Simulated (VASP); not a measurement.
# LiH17O9 in VASP: notebook, part 2 of 2

VASP 6.6.1.

### 3 Single point, r2SCAN+D3(BJ)

This run uses another cell than the first one, of 9.67 Å³/atom.

POSCAR reads:

```
LiH17O9
1.0
    6.4362480000     -0.0176110000      0.0038870000
   -0.0176110000      6.3650950000      0.0167920000
    0.0038870000      0.0167920000      6.3699400000
O H Li
9 17 1
Direct
    0.3285775681     -0.0626588256      0.1260098189
    0.8997720939      0.4333199106      0.6624279472
    0.9268890067      0.5868826330      0.2953626328
    0.3999635320      0.3087496291      0.5075653488
    0.5527612457      0.5200826718     -0.1155869304
    0.2488226567      0.7239782453      0.5056995488
    1.0529132205      0.0828359194      0.4754858516
    0.6232263042      0.8825924911      0.5413641300
    0.9139994154     -0.0694766908      1.1447225463
    0.1790134525     -0.0660959446      0.0928759231
    0.4024384916      0.0536214536      0.0644174529
    0.8833404577      0.5135847309      0.5264951225
    0.9629137271      0.3023995806      0.6107560292
    0.9376967885      0.7135347380      0.1844559756
    0.9165607810      0.4631036591      0.2169346794
    0.2763902112      0.2476052013      0.4488374906
    0.4985687526      0.1985992833      0.5107783094
    0.5866009660      0.6209722734     -0.0188710544
    0.6765202234      0.4837444751     -0.1885029798
    0.3222078722      0.8124419763      0.4111506627
    0.1508821550      0.6505890762      0.4225767950
    1.1166417230     -0.0357655429      0.5369375832
    1.0001282990      0.0264460878      0.3323843582
    0.6577535064      0.9039095394      0.3998098668
    0.7244102701      0.9480049034      0.6203143701
    0.9534715180     -0.0104190071      1.0129559795
    0.3650667245      0.5356576147      0.6620762869
```

INCAR.step1 reads:

```
ALGO = Normal ; EDIFF = 1E-5
ENCUT = 720 ; GGA = PE
GGA_COMPAT = F ; ISMEAR = -1
LASPH = T ; LCHARG = F
LREAL = F ; LWAVE = T
NBANDS = 56 ; NELM = 120
PREC = Accurate ; SIGMA = 0.02
```

INCAR.step2 reads:

```
ALGO = Normal ; EDIFF = 1E-6
ENCUT = 720 ; GGA_COMPAT = F
ISIF = 2 ; ISMEAR = -1
ISTART = 1 ; IVDW = 12
LASPH = T ; LCHARG = F
LMIXTAU = T ; LREAL = F
LWAVE = F ; METAGGA = R2SCAN
NBANDS = 56 ; NELM = 120
PREC = Accurate ; SIGMA = 0.02
VDW_A1 = 0.49484001 ; VDW_A2 = 5.73083694
VDW_S6 = 1.0 ; VDW_S8 = 0.78981345
```

KPOINTS reads:

```
k-points
0
Gamma
  1 1 1
```

Potentials or basis: VASP PAW PBE potentials, release 64 (O, H, Li_sv).

Started as:

```
$ cat potpaw_PBE.64/O/POTCAR potpaw_PBE.64/H/POTCAR potpaw_PBE.64/Li_sv/POTCAR > POTCAR
$ cp INCAR.step1 INCAR
$ mpirun -np 1 vasp_gam > vasp.out
$ cp INCAR.step2 INCAR
$ mpirun -np 1 vasp_gam > vasp.out
```

Run time: 3.3 min. Hardware: 1 thread of Intel Xeon 8481C, shared host; peak memory 0.47 GiB.

The run converged. Its results:

```yaml
Free_energy: -142.0432 eV
Pressure: 5.0 GPa
Largest_force: 2.838 eV/Å
Dispersion_energy_per_atom: -0.020 eV
```

Forces in eV/Å, atoms in the order of the input:
```
O    0.438 -0.592  0.184
O    0.024  0.033 -0.505
O    0.394  0.996 -0.624
O    0.370  0.626 -0.209
O   -1.852 -1.621 -0.914
O    0.084  0.569  1.288
O   -0.970  1.558 -0.625
O   -2.374 -0.916  0.317
O   -0.107 -0.261 -0.277
H    0.740  0.303  0.329
H   -0.339  0.180 -0.231
H   -0.027 -0.297  0.976
H   -0.317  0.012  0.225
H   -0.564  0.192  1.030
H   -0.114 -1.422 -0.717
H   -0.836 -0.689 -0.171
H    0.603 -0.779  0.127
H    0.510  2.031  1.915
H    1.586 -0.474 -0.764
H    0.856  0.590 -0.901
H   -1.483 -0.733 -1.083
H    0.660 -1.161  0.707
H   -0.140  0.274  0.230
H    0.848  0.099 -1.675
H    2.018  1.070  1.153
H   -0.503  0.427 -0.734
Li   0.495 -0.016  0.949
```

Stress tensor (GPa, compression positive):
```
5.28 0.18 1.63
0.18 5.60 0.91
1.63 0.91 4.25
```

Levels at points of the mesh, in eV from the Fermi level:
```tsv
k point	band 35	band 36	band 37	band 38	band 39	band 40
(0.00, 0.00, 0.00)	-1.11	-0.84	-0.66	4.18	7.39	7.59
```

Caveat: the k points lie up to 0.99 Å⁻¹ apart, too coarse for converged energies, forces and pressures; the atoms stand as in a frame of molecular dynamics; the PAW data sets were made with another functional, which shifts forces and pressure a little.

### 4 Single point, r2SCAN+D3(BJ)

This run uses another cell than the first one, of 10.26 Å³/atom.

POSCAR reads:

```
LiH17O9
1.0
    6.5480580000     -0.0022330000     -0.0004760000
   -0.0022330000      6.5152630000      0.0074370000
   -0.0004760000      0.0074370000      6.4956620000
O H Li
9 17 1
Direct
    0.3467185719     -0.0620001104      0.1507661779
    0.8867916433      0.4254762253      0.6576170137
    0.9149530750      0.5971015005      0.2783080268
    0.3951755223      0.3079478023      0.5138503044
    0.5455617505      0.5017921017     -0.1061280806
    0.2457720246      0.7127620592      0.4997360047
    1.0334727735      0.0943214725      0.4811812044
    0.6330020756      0.8875111509      0.5304464562
    0.9276956384     -0.0640169392      1.1508323058
    0.1996035443     -0.0670231904      0.1370750915
    0.3817609505      0.0657893214      0.0965094001
    0.8717921900      0.4915949709      0.5212030708
    0.9398426631      0.2944498649      0.6024416821
    0.9029734329      0.7287704313      0.1997194358
    0.9686134257      0.5195128269      0.1613842351
    0.2640449128      0.2469889577      0.4829359700
    0.4855748670      0.1883963380      0.5287882944
    0.5384149208      0.6149280521     -0.0021117069
    0.6829539264      0.4909220108     -0.1561081689
    0.3452506863      0.7736665636      0.4073965950
    0.1353204892      0.6659574396      0.4187581939
    1.1094254398     -0.0251788194      0.5007365441
    0.9809009377      0.0597746343      0.3419239432
    0.6881015483      0.8708254936      0.3871739643
    0.7482373757      0.9473288983      0.6015723842
    0.9045546177     -0.0036137885      1.0171646006
    0.3964131205      0.5442872238      0.6737636331
```

INCAR.step1 reads:

```
ALGO = Normal
EDIFF = 1E-5
ENCUT = 720
GGA = PE
GGA_COMPAT = F
ISMEAR = -1
LASPH = T
LCHARG = F
LREAL = F
LWAVE = T
NBANDS = 56
NELM = 120
PREC = Accurate
SIGMA = 0.02
```

INCAR.step2 reads:

```
ALGO = Normal
EDIFF = 1E-6
ENCUT = 720
GGA_COMPAT = F
ISIF = 2
ISMEAR = -1
ISTART = 1
IVDW = 12
LASPH = T
LCHARG = F
LMIXTAU = T
LREAL = F
LWAVE = F
METAGGA = R2SCAN
NBANDS = 56
NELM = 120
PREC = Accurate
SIGMA = 0.02
VDW_A1 = 0.49484001
VDW_A2 = 5.73083694
VDW_S6 = 1.0
VDW_S8 = 0.78981345
```

KPOINTS is that of step 3.

Started as:

```
$ cat potpaw_PBE.64/O/POTCAR potpaw_PBE.64/H/POTCAR potpaw_PBE.64/Li_sv/POTCAR > POTCAR
$ cp INCAR.step1 INCAR
$ mpirun -np 1 vasp_gam > vasp.out
$ cp INCAR.step2 INCAR
$ mpirun -np 1 vasp_gam > vasp.out
```

It took 3.7 min on 1 thread of Intel Xeon 8481C, shared host; peak memory 0.53 GiB.

It converged, with:

| Item | Value |
| --- | --- |
| Free energy | -142.5263 eV |
| Pressure | 2.2 GPa |
| Largest force | 2.756 eV/Å |
| Dispersion energy per atom | -0.019 eV |

Forces in eV/Å, atoms in the order of the input:
```
O    0.284 -1.677  0.507
O   -0.021 -0.143 -0.852
O    0.481 -2.016 -0.681
O    0.953 -0.683  0.114
O   -0.753  1.411  2.245
O    1.261  0.958  1.171
O   -0.722  1.748  0.214
O    0.371 -0.060 -1.239
O    0.035  0.695 -0.781
H   -0.987 -0.146 -0.037
H    0.771  1.658 -0.607
H   -0.207  0.377  0.648
H   -0.079 -0.031  0.810
H   -0.184  1.693  0.042
H   -0.189 -0.481  0.800
H   -0.542 -0.207 -0.143
H   -0.283  0.459 -0.127
H    0.293 -1.184 -0.978
H    1.114 -0.208 -0.433
H   -0.083  0.223 -0.141
H   -1.456 -0.782 -1.085
H    1.503 -1.938  1.038
H   -0.610  0.098 -1.044
H   -0.450  0.323  1.209
H    0.136 -0.020 -0.059
H   -0.186 -0.048  0.216
Li  -0.451 -0.018 -0.808
```

Stress tensor (GPa, compression positive):
```
 2.98  0.23  2.20
 0.23  3.42 -1.50
 2.20 -1.50  0.15
```

Levels at points of the mesh, in eV from the Fermi level:
| k point | band 34 | band 35 | band 36 | band 37 | band 38 | band 39 | band 40 | band 41 |
| --- | --- | --- | --- | --- | --- | --- | --- | --- |
| (0.00, 0.00, 0.00) | -1.55 | -1.23 | -0.66 | -0.60 | 4.01 | 6.96 | 7.30 | 7.78 |

Caveat: the k points lie up to 0.97 Å⁻¹ apart, too coarse for converged energies, forces and pressures; the atoms stand as in a frame of molecular dynamics; the PAW data sets were made with another functional, which shifts forces and pressure a little.

### 5 The runs side by side

```csv
cell,pressure (GPa),largest force (eV/Å)
"a = 6.301, b = 6.205, c = 6.216 Å, angles 89.8, 89.3, 90.4°, 27 atoms, atomic positions A",0.1,2.32
"a = 6.436, b = 6.365, c = 6.370 Å, angles 89.7, 89.9, 90.3°, 27 atoms, atomic positions B",5.0,2.84
"a = 6.548, b = 6.515, c = 6.496 Å, angles 89.9, 90.0, 90.0°, 27 atoms, atomic positions C",2.2,2.76
```

Alike in all rows: task single point; level r2SCAN+D3(BJ); potentials or basis VASP PAW PBE potentials, release 64 (O, H, Li_sv); no spin polarisation; k mesh 1 × 1 × 1; cutoff (eV) 720; smearing fermi-dirac 0.02 eV.

Caveats: all runs use coarse meshes; the atoms stand as in a frame of molecular dynamics; the PAW data sets were made with another functional, which shifts forces and pressure a little.

Total energies depend on the potentials used, so only differences within one code and one set of settings carry meaning.
